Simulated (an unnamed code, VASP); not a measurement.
# Ba: VASP beside the unnamed code

INCAR

```
SYSTEM = Ba
PREC     = Accurate       ! precision mode
ENCUT    = 520            ! plane-wave cutoff, eV
EDIFF    = 1E-6           ! SCF threshold, eV
ISMEAR   = -1             ! smearing method
SIGMA    = 0.1            ! smearing width, eV
LREAL    = .FALSE.        ! projectors in reciprocal space
LASPH    = .TRUE.         ! aspherical terms in the spheres
NELM     = 150            ! most SCF steps
ALGO     = Normal         ! electronic algorithm
ISIF     = 2              ! what is computed and relaxed
LWAVE    = .FALSE.        ! write WAVECAR
LCHARG   = .FALSE.        ! write CHGCAR
LNONCOLLINEAR= .TRUE.         ! non-collinear magnetism
MAGMOM   = 0.354 0.354 0  ! initial moments
LORBIT   = 11             ! projections on sites
GGA      = RP             ! functional
IVDW     = 12             ! dispersion correction
NBANDS   = 21             ! bands
```

KPOINTS

```
Automatic mesh
0
G
  6 6 6
  0 0 0
```

The input POSCAR:

```
Ba
1.0
   -2.5230998215      2.5230998215      2.5230998215
    2.5230998215     -2.5230998215      2.5230998215
    2.5230998215      2.5230998215     -2.5230998215
Ba
1
Direct
    0.0000000000      0.0000000000      0.0000000000
```

The input input.yaml:

```yaml
crystal:
  lattice:
    - [-2.5230998215, 2.5230998215, 2.5230998215]
    - [2.5230998215, -2.5230998215, 2.5230998215]
    - [2.5230998215, 2.5230998215, -2.5230998215]
  atoms:
    - { symbol: Ba, position: [0.0, 0.0, 0.0], spin: 0.501, spin_axis: [0.707107, 0.707107, 0.0] }
kpoints:
  mp_grid: { grid: [6, 6, 6] }
scf:
  occupations: { method: fermi_dirac, width: 0.1 }
hamiltonian:
  xc: rpbe
  dispersion: d3bj
  pseudopotentials: { kind: all_electron, lapw: { basis_error: 0.002 } }
magnetization:
  noncollinear: true
output:
  forces: true
  stress: true
  eigenvalues: true
```

Change from the starting cell: volume scaled by 1.02.

Alike in both runs: task single point; functional RPBE; dispersion D3(BJ); k mesh 6 × 6 × 6; occupations fermi-dirac, width 0.1 eV; non-collinear spin.

|  | VASP | unnamed code |
| --- | --- | --- |
| version | VASP 6.6.1 | unnamed code |
| potentials or method | VASP PAW PBE potentials, release 64 (Ba_sv), cutoff 520 eV | all-electron LAPW, scalar-relativistic |

|  | VASP | unnamed code | unnamed code less VASP |
| --- | --- | --- | --- |
| gap on the k mesh at the Fermi level (eV) | none | none | - |
| pressure (GPa) | -5.5 | -5.5 | -0.05 |
| net moment per atom (μB) | 0.00 | 0.00 | 0.000 |

VASP's potentials were made for PBE, not for RPBE. A gap of «none» marks a metal or a gap that the smearing closes. The unnamed code ran all-electron here, and VASP with PAW potentials.

Neither program's run includes spin-orbit coupling. Noted on the unnamed code's run: the k mesh is thin for a metal, which can move the energy by tens of meV per atom.

How long it took:

- unnamed code: 8.5 s of wall time on 1 thread of an Intel Xeon Platinum 8488C (Sapphire Rapids), started by `dft run input.yaml --threads 1 --pin off --max-ram 2560MiB --backend cpu --events-out ev --progress --plain --runs-dir out`.

Each run was timed once on a host shared with other jobs, which can slow it. A run may also have computed things that aren't shown. The unnamed code was a development build.
